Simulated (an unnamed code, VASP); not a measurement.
## SrTiO3 in VASP and in the unnamed code

```
CELL_PARAMETERS angstrom
-2.79176 2.79176 3.94930
2.79176 -2.79176 3.94930
2.79176 2.79176 -3.94930
ATOMIC_POSITIONS crystal
Sr 0.75000 0.25000 0.50000
Sr 0.25000 0.75000 0.50000
Ti 0.00000 0.00000 0.00000
Ti 0.50000 0.50000 0.00000
O 0.25000 0.25000 0.00000
O 0.75000 0.75000 0.00000
O 0.72832 0.22832 0.95665
O 0.22832 0.27168 0.50000
O 0.27168 0.77168 0.04335
O 0.77168 0.72832 0.50000
```

Change from the starting cell: volume scaled by 1.04, ions relaxed.

Alike in both runs: task relaxation of the atoms; functional PBE; k mesh 8 × 8 × 8; occupations fermi-dirac, width 0.02 eV; no spin polarisation.

|  | VASP | unnamed code |
| --- | --- | --- |
| version | VASP 6.6.1 | unnamed code |
| potentials or method | VASP PAW PBE potentials, release 64 (Sr_sv, Ti_sv, O) | plane-wave PAW, scalar-relativistic |
| plane-wave cutoff (eV) | 520 | 420 |
| valence electrons in the cell | 80 | 80 |

The unnamed code gave:

```
gap on the k mesh at the Fermi level, each at its own relaxed structure (eV) : 1.90
```

**Question.** Which values does VASP return?

**Answer.** gap on the k mesh at the Fermi level, each at its own relaxed structure (eV): 1.87.

The unnamed code's warnings: stress scf threshold loose.

Noted on VASP's run: the relaxation stopped at its first step, so nothing moved.

Time and hardware:

- unnamed code: 5.7 s of wall time on 4 threads of an Intel Xeon 6975P-C (Granite Rapids), started by `dft run input.yaml --threads 4 --pin off --max-ram 8192MiB --backend cpu --events-out ev --progress --plain --runs-dir out`.

Each run was timed once on a shared host, so it is rough. The unnamed code's time covers its whole relaxation, of 2 steps. The unnamed code was a development build.
